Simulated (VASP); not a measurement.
# ZnH2 (F-43m) in VASP: further runs

Runs on ZnH2. Level: PBE. Tasks: single point.

Everything below comes from runs of VASP 6.6.1. Logs are shortened: lines on timing, memory, paths and dates and some standing lists are left out, and cuts for length are marked.

## 1. The cell of the first run

Symmetry: F-43m, No. 216, cubic system. The conventional cell has a = 5.115 Å, b = 5.115 Å, c = 5.115 Å, α = 90.00°, β = 90.00°, γ = 90.00°. Within 2.9 Å of Zn (site symmetry -43m) lie 10 H at 2.21 to 2.56 Å. H (site symmetry -43m) has 4 Zn at 2.21 Å and 4 H at 2.21 Å within 2.9 Å. H (site symmetry -43m) has 4 H at 2.21 Å and 6 Zn at 2.56 Å within 2.9 Å.

The cell was generated, and may not be a known phase.

## 2. Single point, PBE

Contents of INCAR:

```
SYSTEM = ZnH2
ALGO     = Normal         ! electronic algorithm
EDIFF    = 1E-6           ! SCF threshold, eV
ENCUT    = 500            ! plane-wave cutoff, eV
GGA      = PE             ! functional
GGA_COMPAT= .FALSE.      
ISIF     = 2              ! what is computed and relaxed
ISMEAR   = 0              ! smearing method
LASPH    = .TRUE.         ! aspherical terms in the spheres
LCHARG   = .FALSE.        ! write CHGCAR
LREAL    = .FALSE.        ! projectors in reciprocal space
LWAVE    = .FALSE.        ! write WAVECAR
NBANDS   = 14             ! bands
NELM     = 120            ! most SCF steps
PREC     = Accurate       ! precision mode
SIGMA    = 0.1            ! smearing width, eV
```

Contents of KPOINTS:

```
k-points
0
G
  6 6 6
  0 0 0
```

Contents of POSCAR:

```
ZnH2
1.0
    0.0000000000      2.5574820300      2.5574820300
    2.5574820300      0.0000000000      2.5574820300
    2.5574820300      2.5574820300      0.0000000000
Zn H
1 2
Direct
    0.2500000000      0.2500000000      0.2500000000
    0.0000000000      0.0000000000      0.0000000000
    0.7500000000      0.7500000000      0.7500000000
```

Potentials or basis: VASP PAW PBE potentials, release 64 (Zn, H).

Launch:

```console
$ cat potpaw_PBE.64/Zn/POTCAR potpaw_PBE.64/H/POTCAR > POTCAR
$ mpirun -np 1 vasp_std > vasp.out
```

OUTCAR:

```text
SYSTEM = ZnH2
   EDIFF = 1E-6
   ENCUT = 500
   GGA = PE
   ISIF = 2
   ISMEAR = 0
   LASPH = .TRUE.
   LREAL = .FALSE.
   NELM = 120
   PREC = Accurate

 ion  position               nearest neighbor table
   1  0.250  0.250  0.250-
   2  0.000  0.000  0.000-
   3  0.750  0.750  0.750-

  LATTYP: Found a face centered cubic cell.
 ALAT       =     5.1149640600

  Lattice vectors:

 A1 = (   0.0000000000,   2.5574820300,   2.5574820300)
 A2 = (   2.5574820300,   0.0000000000,   2.5574820300)
 A3 = (   2.5574820300,   2.5574820300,   0.0000000000)

Analysis of symmetry for initial positions (statically):
=====================================================================
 Subroutine PRICEL returns:
 Original cell was already a primitive cell.

 Routine SETGRP: Setting up the symmetry group for a
 face centered cubic supercell.

 Subroutine GETGRP returns: Found 24 space group operations
 (whereof 24 operations were pure point group operations)
 out of a pool of 48 trial point group operations.

The static configuration has the point symmetry T_d .

Analysis of symmetry for dynamics (positions and initial velocities):
=====================================================================
 Subroutine PRICEL returns:
 Original cell was already a primitive cell.

 Routine SETGRP: Setting up the symmetry group for a
 face centered cubic supercell.

 Subroutine GETGRP returns: Found 24 space group operations
 (whereof 24 operations were pure point group operations)
 out of a pool of 48 trial point group operations.

The dynamic configuration has the point symmetry T_d .

 Subroutine INISYM returns: Found 24 space group operations
 (whereof 24 operations are pure point group operations),
 and found     1 'primitive' translations

----------------------------------------------------------------------------------------

                                     Primitive cell

  volume of cell :      33.4555

  direct lattice vectors                    reciprocal lattice vectors
     0.000000000  2.557482030  2.557482030    -0.195504795  0.195504795  0.195504795
     2.557482030  0.000000000  2.557482030     0.195504795 -0.195504795  0.195504795
     2.557482030  2.557482030  0.000000000     0.195504795  0.195504795 -0.195504795

  length of vectors
     3.616825772  3.616825772  3.616825772     0.338624238  0.338624238  0.338624238

  position of ions in fractional coordinates (direct lattice)
     0.250000000  0.250000000  0.250000000
     0.000000000  0.000000000  0.000000000
     0.750000000  0.750000000  0.750000000

  ion indices of the primitive-cell ions
   primitive index   ion index
                 1           1
                 2           2
                 3           3

----------------------------------------------------------------------------------------

 KPOINTS: k-points

Automatic generation of k-mesh.
 Grid dimensions read from file:
 generate k-points for:    6    6    6

 Generating k-lattice:

  Cartesian coordinates                     Fractional coordinates (reciprocal lattice)
    -0.032584133  0.032584133  0.032584133     0.166666667  0.000000000  0.000000000
     0.032584133 -0.032584133  0.032584133     0.000000000  0.166666667  0.000000000
     0.032584133  0.032584133 -0.032584133     0.000000000  0.000000000  0.166666667

  Length of vectors
     0.056437373  0.056437373  0.056437373

  Shift w.r.t. Gamma in fractional coordinates (k-lattice)
     0.000000000  0.000000000  0.000000000

 Subroutine IBZKPT returns following result:
 ===========================================

 Found     16 irreducible k-points:

 Following reciprocal coordinates:
            Coordinates               Weight
  0.000000  0.000000  0.000000      1.000000
  0.166667  0.000000  0.000000      8.000000
  0.333333  0.000000  0.000000      8.000000
  0.500000  0.000000  0.000000      4.000000
  0.166667  0.166667  0.000000      6.000000
  0.333333  0.166667  0.000000     24.000000
[... 8 lines left out ...]
 -0.333333  0.333333  0.166667     24.000000
 -0.333333  0.500000  0.166667     12.000000
   k-points           NKPTS =     16   k-points in BZ     NKDIM =     16   number of bands    NBANDS=     14
   number of dos      NEDOS =    301   number of ions     NIONS =      3
   total plane-waves  NPLWV =  21952
   dimension x,y,z NGX =    28 NGY =   28 NGZ =   28
   dimension x,y,z NGXF=    56 NGYF=   56 NGZF=   56
   ions per type =               1   2
   NGX,Y,Z   is equivalent  to a cutoff of  12.87, 12.87, 12.87 a.u.
   NGXF,Y,Z  is equivalent  to a cutoff of  25.74, 25.74, 25.74 a.u.
 SYSTEM =  ZnH2
   PREC   = accura    normal or accurate (medium, high low for compatibility)
   ISTART =      0    job   : 0-new  1-cont  2-samecut
   ICHARG =      2    charge: 1-file 2-atom 10-const
   ISPIN  =      1    spin polarized calculation?
   LNONCOLLINEAR =      F non collinear calculations
   LSORBIT =      F    spin-orbit coupling
   LASPH  =      T    aspherical Exc in radial PAW
   ENCUT  =  500.0 eV  36.75 Ry    6.06 a.u.   6.59  6.59  6.59*2*pi/ulx,y,z
   NELM   =    120;   NELMIN=  2; NELMDL= -5     # of ELM steps
   EDIFF  = 0.1E-05   stopping-criterion for ELM
   LREAL  =      F    real-space projection
   EDIFFG = 0.1E-04   stopping-criterion for IOM
   NSW    =      0    number of steps for IOM
   IBRION =     -1    ionic relax: 0-MD 1-quasi-New 2-CG
   NFREE  =      0    steps in history (QN), initial steepest desc. (CG)
   ISIF   =      2    stress and relaxation
   ISYM   =      2    0-nonsym 1-usesym 2-fastsym
   POTIM  = 0.5000    time-step for ionic-motion
   TEBEG  =    0.0;   TEEND  =   0.0 temperature during run
   PSTRESS=    0.0 pullay stress
   NELECT =      14.0000    total number of electrons
   NUPDOWN=      -1.0000    fix difference up-down
   EMIN   =  10.00;   EMAX   =-10.00  energy-range for DOS
   EFERMI =   0.00;   METHOD = LEGACY
   ISMEAR =     0;   SIGMA  =   0.10  broadening in eV -4-tet -1-fermi 0-gaus
   EFERMI_NEDOS =   21; number of points for ismear=-14 and -15
   IALGO  =     38    algorithm
   IMIX   =      4    mixing-type and parameters
     AMIX     =   0.40;   BMIX     =  1.00
     AMIX_MAG =   1.60;   BMIX_MAG =  1.00
  volume/ion in A,a.u.               =      11.15        75.26
  Fermi-wavevector in a.u.,A,eV,Ry     =   1.224508  2.313984 20.400842  1.499420
  Thomas-Fermi vector in A             =   2.359580
   LORBIT       =      0    0 simple, 1 ext, 2 COOP (PROOUT), +10 PAW based schemes
   GGA     = PE    functional components
   LHFCALC =     F    Hartree Fock is set to
   AEXX    =    0.0000 exact exchange contribution
   IVDW    =     0    specifies the selected vdW correction
   LEPSILON=     F    determine dielectric tensor
   LRPA    =     F    only Hartree local field effects (RPA)
 non-spin polarized calculation
 Gauss-broadening in eV      SIGMA  =   0.10
  energy-cutoff  :      500.00
  volume of cell :       33.46
 maximum number of plane-waves:       869
 NGX is ok and might be reduce to    28

 number of electron      14.0000000 magnetization

 Free energy of the ion-electron system (eV)
  ---------------------------------------------------
  ext. energy  EPLUGINS =         0.00000000
  ---------------------------------------------------
  free energy    TOTEN  =        -5.07125593 eV

  energy without entropy =       -5.06744547  energy(sigma->0) =       -5.06935070

 E-fermi :   0.1480     XC(G=0):  -9.2977

 val. band max:       -0.0210765975   @ k =  -0.3333   0.3333   0.1667
 cond. band min:       0.2261705573   @ k =   0.3333   0.1667   0.0000
 fundamental gap:      0.2472471548
 Fermi energy:         0.1479905699

 k-point     1 :       0.0000    0.0000    0.0000
  band No.  band energies     occupation
      1      -8.6174      2.00000
      2      -6.6171      2.00000
      3      -6.6171      2.00000
      4      -6.6171      2.00000
      5      -6.5213      2.00000
      6      -6.5213      2.00000
      7       2.5506      0.00000
      8       5.8595      0.00000
      9       9.0145      0.00000
     10       9.0145      0.00000
     11       9.0145      0.00000
     12      11.9817      0.00000
     13      11.9817      0.00000
     14      11.9817      0.00000

 k-point     2 :       0.1667    0.0000    0.0000
  band No.  band energies     occupation
      1      -8.1849      2.00000
      2      -6.6194      2.00000
      3      -6.6005      2.00000
      4      -6.6005      2.00000
      5      -6.5227      2.00000
      6      -6.5227      2.00000
      7       1.7640      0.00000
      8       4.2171      0.00000
      9       8.4233      0.00000
     10       8.4233      0.00000
     11       8.4959      0.00000
     12      12.7702      0.00000
     13      12.7702      0.00000
     14      13.9161      0.00000

 k-point     3 :       0.3333    0.0000    0.0000
  band No.  band energies     occupation
      1      -7.2155      2.00000
      2      -6.6015      2.00000
      3      -6.6015      2.00000
      4      -6.4907      2.00000
      5      -6.4907      2.00000
      6      -6.3101      2.00000
      7      -0.9199      2.00000
      8       2.8014      0.00000
      9       7.8227      0.00000
     10       7.8227      0.00000
     11       8.6884      0.00000
     12      11.3197      0.00000
     13      11.3197      0.00000
     14      14.4978      0.00000

 k-point     4 :       0.5000    0.0000    0.0000
  band No.  band energies     occupation
      1      -6.9970      2.00000
      2      -6.6118      2.00000
      3      -6.6118      2.00000
      4      -6.4643      2.00000
      5      -6.4642      2.00000
      6      -5.0689      2.00000
      7      -3.1254      2.00000
      8       2.4738      0.00000
      9       7.6547      0.00000
     10       7.6547      0.00000
     11       8.6457      0.00000
     12      10.5975      0.00000
     13      10.5975      0.00000
     14      15.8103      0.00000

 k-point     5 :       0.1667    0.1667    0.0000
  band No.  band energies     occupation
      1      -8.0465      2.00000
      2      -6.6494      2.00000
      3      -6.5795      2.00000
      4      -6.5795      2.00000
      5      -6.5376      2.00000
      6      -6.5062      2.00000
      7       1.7651      0.00000
      8       4.3062      0.00000
      9       6.9137      0.00000
     10       6.9137      0.00000
     11       8.8166      0.00000
[... 140 lines left out ...]
 k-point    14 :       0.5000    0.3333    0.1667
  band No.  band energies     occupation
      1      -6.9479      2.00000
      2      -6.7089      2.00000
      3      -6.5894      2.00000
      4      -6.5019      2.00000
      5      -6.4969      2.00000
      6      -5.3026      2.00000
      7      -0.6452      2.00000
      8       0.5896      0.00000
      9       3.5919      0.00000
     10       7.3535      0.00000
     11       8.5896      0.00000
     12      12.2721      0.00000
     13      15.6553      0.00000
     14      16.6092      0.00000

 k-point    15 :      -0.3333    0.3333    0.1667
  band No.  band energies     occupation
      1      -6.8790      2.00000
      2      -6.7296      2.00000
      3      -6.5874      2.00000
      4      -6.5253      2.00000
      5      -6.4687      2.00000
      6      -3.9019      2.00000
      7      -2.2026      2.00000
      8      -0.0211      1.98320
      9       2.7410      0.00000
     10       7.4295      0.00000
     11       9.6303      0.00000
     12      12.6445      0.00000
     13      14.7011      0.00000
     14      16.8681      0.00000

 k-point    16 :      -0.3333    0.5000    0.1667
  band No.  band energies     occupation
      1      -6.8774      2.00000
      2      -6.8076      2.00000
      3      -6.5517      2.00000
      4      -6.4962      2.00000
      5      -6.4523      2.00000
      6      -3.1551      2.00000
      7      -2.3350      2.00000
      8      -0.1933      2.00000
      9       1.8262      0.00000
     10       7.0136      0.00000
     11       8.0726      0.00000
     12      14.3403      0.00000
     13      14.5178      0.00000
     14      20.1164      0.00000

------------------------ aborting loop because EDIFF is reached ----------------------------------------

  FORCE on cell =-STRESS in cart. coord.  units (eV):
  Direction    XX          YY          ZZ          XY          YZ          ZX
  --------------------------------------------------------------------------------------
  -------------------------------------------------------------------------------------
  Total       -2.4196459     -2.4196459     -2.4196459      0.0000000      0.0000000      0.0000000
  in kB     -115.8763043   -115.8763043   -115.8763043      0.0000000      0.0000000      0.0000000
  external PRESSURE =    -115.8763043 kB  Pullay stress =       0.0000000 kB

 VOLUME and BASIS-vectors are now :
 -----------------------------------------------------------------------------
  energy-cutoff  :      500.00
  volume of cell :       33.46
      direct lattice vectors                 reciprocal lattice vectors
     0.000000000  2.557482030  2.557482030    -0.195504795  0.195504795  0.195504795
     2.557482030  0.000000000  2.557482030     0.195504795 -0.195504795  0.195504795
     2.557482030  2.557482030  0.000000000     0.195504795  0.195504795 -0.195504795

 POSITION                                       TOTAL-FORCE (eV/Angst)
 -----------------------------------------------------------------------------------
      1.27874      1.27874      1.27874         0.000000     -0.000000      0.000000
      0.00000      0.00000      0.00000        -0.000000      0.000000     -0.000000
      3.83622      3.83622      3.83622        -0.000000      0.000000     -0.000000
 -----------------------------------------------------------------------------------
    total drift:                               -0.000000     -0.000000     -0.000000

  FREE ENERGIE OF THE ION-ELECTRON SYSTEM (eV)
  ---------------------------------------------------
  free  energy   TOTEN  =        -5.0712559337 eV

  energy  without entropy=       -5.0674454702  energy(sigma->0) =       -5.06935070
```

Run time: 9.7 s. Hardware: 1 thread of Intel Xeon 8481C, shared host; peak memory 0.15 GiB.

Results:

```
Free energy            : -5.0713 eV
Pressure               : -11.6 GPa
Band gap on the k mesh : zero (bands 7 and 8 overlap by 3.25 eV)
```

Caveat: the cell stands under tension.

## 3. Single point, PBE

This run uses another cell than the first one, of 7.90 Å³/atom.

Contents of INCAR:

```
  PREC = Accurate
  ENCUT = 500
  EDIFF = 1E-6
  ISMEAR = 0
  SIGMA = 0.1
  LREAL = F
  LASPH = T
  NELM = 120
  ALGO = Normal
  ISIF = 2
  LWAVE = F
  LCHARG = F
  GGA = PE
  NBANDS = 14
  GGA_COMPAT = F
```

Contents of KPOINTS:

```
regular mesh
0
Gamma
  18 18 18
```

Contents of POSCAR:

```
ZnH2
1.0
    0.0000000000      2.2800854747      2.2800854747
    2.2800854747      0.0000000000      2.2800854747
    2.2800854747      2.2800854747      0.0000000000
Zn H
1 2
Direct
    0.7500000000      0.7500000000      0.7500000000
    0.0000000000      0.0000000000      0.0000000000
    0.2500000000      0.2500000000      0.2500000000
```

Potentials or basis: VASP PAW PBE potentials, release 64 (Zn, H).

Launch:

```console
$ cat potpaw_PBE.64/Zn/POTCAR potpaw_PBE.64/H/POTCAR > POTCAR
$ mpirun -np 1 vasp_std > vasp.out
```

It took 26 s on 1 thread of Intel Xeon 8481C, shared host; peak memory 0.18 GiB.

It converged, with:

```yaml
Free_energy: -5.5824 eV
Pressure: 0.1 GPa
Band_gap_on_the_k_mesh: zero (bands 7 and 8 overlap by 4.40 eV)
```

Levels at points of the mesh, in eV from the Fermi level:
| k point | band 4 | band 5 | band 6 | band 7 | band 8 | band 9 | band 10 | band 11 |
| --- | --- | --- | --- | --- | --- | --- | --- | --- |
| (0.00, 0.00, 0.00) | -7.38 | -7.17 | -7.17 | 3.29 | 7.96 | 10.94 | 10.94 | 10.94 |
| (0.50, 0.00, 0.00) | -7.05 | -7.05 | -6.70 | -4.13 | 3.18 | 9.08 | 9.08 | 11.08 |
| (0.50, 0.50, 0.00) | -7.02 | -7.02 | -4.90 | -3.35 | 2.78 | 4.24 | 4.24 | 4.70 |

The gap in the log of VASP goes by the Fermi energy; the results here count the filled bands.